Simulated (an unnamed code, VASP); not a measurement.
SnO: VASP beside the unnamed code

Contents of INCAR:

```
SYSTEM = SnO
ALGO = Normal ; EDIFF = 1E-7
ENCUT = 520 ; GGA = PS
ISIF = 2 ; ISMEAR = 0
LASPH = .True. ; LCHARG = .False.
LREAL = .False. ; LWAVE = .False.
NBANDS = 28 ; NELM = 80
PREC = Accurate ; SIGMA = 0.05
```

KPOINTS

```
k-points
0
Gamma
  8 6 8
  0 0 0
```

Contents of POSCAR:

```
SnO
1.0
    3.7506137125      0.0000000000      0.0000000000
    0.0000000000      6.4534792459      0.0000000000
    0.0000000000      0.0000000000      3.8941648049
Sn O
2 2
Direct
    0.0000000000      0.2337892808      0.5261742991
    0.5000000000      0.7662107192      0.0261742991
    0.0000000000      0.8853564082      0.7238267009
    0.5000000000      0.1146435918      0.2238267009
```

Input for the unnamed code:

```yaml
crystal:
  lattice:
    - [3.7506137125, 0.0, 0.0]
    - [0.0, 6.4534792459, 0.0]
    - [0.0, 0.0, 3.8941648049]
  atoms:
    - { symbol: Sn, position: [0.0, 0.2337892808, 0.5261742991] }
    - { symbol: Sn, position: [0.5, 0.7662107192, 0.0261742991] }
    - { symbol: O, position: [0.0, 0.8853564082, 0.7238267009] }
    - { symbol: O, position: [0.5, 0.1146435918, 0.2238267009] }
basis:
  ecutwfc: 420
kpoints:
  mp_grid: { grid: [8, 6, 8] }
hamiltonian:
  xc: pbesol
scf:
  occupations: { method: gaussian, width: 0.05 }
output:
  forces: true
  stress: true
  eigenvalues: true
```

Change from the starting cell: strain +0.1312 x Voigt [1, 1, 0, 0, 0, 0], atoms carried along.

Alike in both runs: task single point; functional PBEsol; k mesh 8 × 6 × 8; occupations gaussian, width 0.05 eV; no spin polarisation.

|  | VASP | unnamed code |
| --- | --- | --- |
| version | VASP 6.6.1 | unnamed code |
| potentials or method | VASP PAW PBE potentials, release 64 (Sn_d, O) | scalar-relativistic, plane waves, PAW |
| plane-wave cutoff (eV) | 520 | 420 |
| valence electrons in the cell | 40 | 40 |

The unnamed code gave:

* gap on the k mesh at the Fermi level (eV): 1.34
* least direct gap on the mesh (eV): 1.96
* pressure (GPa): -13.7
* traceless stress, the component that is largest in VASP (GPa): 5.11
* rms of the force components (eV/Å): 1.162

Q: Estimate VASP's values.

A: gap on the k mesh at the Fermi level (eV): 1.33; least direct gap on the mesh (eV): 1.96; pressure (GPa): -13.7; traceless stress, the component that is largest in VASP (GPa): 5.05; rms of the force components (eV/Å): 1.148.

VASP's potentials were made for PBE, not for PBEsol. Atom by atom the forces differ by 0.015 eV/Å (rms over components).
